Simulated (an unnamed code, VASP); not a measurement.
Ti in VASP and in the unnamed code

INCAR

```
SYSTEM = Ti
ALGO = Normal
EDIFF = 1E-6
ENCUT = 520
GGA = PE
ISIF = 2
ISMEAR = 0
IVDW = 12
LASPH = .True.
LCHARG = .True.
LELF = .True.
LREAL = .False.
LVHAR = .True.
LWAVE = .False.
NBANDS = 32
NELM = 60
PREC = Accurate
SIGMA = 0.1
```

Contents of KPOINTS:

```
k-points
0
Gamma
  6 6 2
  0 0 0
```

Contents of POSCAR:

```
Ti
1.0
    3.7312578716      0.0000000000      0.0000000000
   -1.8656289358      3.2313641049      0.0000000000
    0.0000000000      0.0000000000     12.1854174592
Ti
4
Direct
    0.0000000000      0.0000000000      0.0000000000
    0.3333333333      0.6666666667      0.2500000000
    0.0000000000      0.0000000000      0.5000000000
    0.6666666667      0.3333333333      0.7500000000
```

Input for the unnamed code:

```yaml
crystal:
  lattice:
    - [3.7312578716, 0.0, 0.0]
    - [-1.8656289358, 3.2313641049, 0.0]
    - [0.0, 0.0, 12.1854174592]
  atoms:
    - { symbol: Ti, position: [0.0, 0.0, 0.0] }
    - { symbol: Ti, position: [0.3333333333, 0.6666666667, 0.25] }
    - { symbol: Ti, position: [0.0, 0.0, 0.5] }
    - { symbol: Ti, position: [0.6666666667, 0.3333333333, 0.75] }
basis:
  ecutwfc: 420
kpoints:
  mp_grid: { grid: [6, 6, 2] }
hamiltonian:
  xc: pbe
  dispersion: d3bj
scf:
  occupations: { method: gaussian, width: 0.1 }
output:
  forces: true
  stress: true
  eigenvalues: true
```

Alike in both runs: task single point; functional PBE; dispersion D3(BJ); k mesh 6 × 6 × 2; occupations gaussian, width 0.1 eV; no spin polarisation.

|  | VASP | unnamed code |
| --- | --- | --- |
| version | VASP 6.6.1 | unnamed code |
| potentials or method | VASP PAW PBE potentials, release 64 (Ti_sv) | scalar-relativistic, plane waves, PAW |
| plane-wave cutoff (eV) | 520 | 420 |
| valence electrons in the cell | 48 | 48 |

|  | VASP | unnamed code | unnamed code less VASP |
| --- | --- | --- | --- |
| gap on the k mesh at the Fermi level (eV) | none | none | - |
| pressure (GPa) | -19.5 | -19.5 | -0.04 |
| traceless stress, the component that is largest in VASP (GPa) | -0.24 | -0.24 | -0.001 |

A gap of «none» marks a metal or a gap that the smearing closes.

How long it took:

- unnamed code: 4.6 s of wall time on 1 thread of an Arm Neoverse V1, started by `dft run input.yaml --threads 1 --pin off --max-ram 2560MiB --backend cpu --events-out ev --progress --plain --runs-dir out`.

Each run was timed once on a shared host, so it is rough. A time includes anything else that the run computed. The unnamed code was a development build.
